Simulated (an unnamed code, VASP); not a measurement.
One calculation of Co, two programs

```
Co
1.0
     0.00000    2.45919    2.45919
     2.45919    0.00000    2.45919
     2.45919    2.45919    0.00000
Co
2
Direct
  0.00000 0.00000 0.00000
  0.25000 0.25000 0.25000
```

Alike in both runs: functional PBE; k mesh 20 × 20 × 20; occupations gaussian, width 0.1 eV; no spin polarisation.

The unnamed code relaxed the structure, and its values are those at the end. VASP's run is a single point on that final structure, the one shown.

```csv
,VASP,unnamed code
version,VASP 6.6.1,unnamed code
potentials or method,"VASP PAW PBE potentials, release 64 (Co_sv)","scalar-relativistic, plane waves, PAW"
plane-wave cutoff (eV),690,420
valence electrons in the cell,34,34
```

|  | VASP | unnamed code | unnamed code less VASP |
| --- | --- | --- | --- |
| gap on the k mesh at the Fermi level (eV) | none | none | - |
| pressure (GPa) | -0.8 | 0.0 | +0.81 |

A gap of «none» marks a metal or a gap that the smearing closes.
